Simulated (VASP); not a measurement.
## MgO: single point with LDA

System: MgO, a slab with vacuum.

```
CELL_PARAMETERS angstrom
3.24466 0.00000 0.00000
-1.62233 2.80996 0.00000
0.00000 0.00000 28.00000
ATOMIC_POSITIONS crystal
Mg 0.33333 0.66667 0.50000
O 0.66667 0.33333 0.50000
```

```
Program             : VASP 6.6.1
Task                : single point
Functional          : LDA
Potentials or basis : VASP PAW LDA potentials, release 64 (Mg, O)
Cutoff              : 520 eV
k mesh              : 9 × 9 × 1
Occupations         : gaussian, width 0.02 eV
Spin                : no spin polarisation
```

```yaml
Band_gap_on_the_k_mesh: 3.52 eV (least direct gap 3.83 eV)
```

Levels at points of the mesh, in eV from the valence-band top:
```csv
k point,band 2,band 3,band 4,band 5,band 6,band 7
"(0.00, 0.00, 0.00)",-1.03,-0.31,-0.31,3.52,5.35,5.95
```

It took 42 s on 1 thread of Intel Xeon 8481C (shared host), peak memory 0.27 GiB.
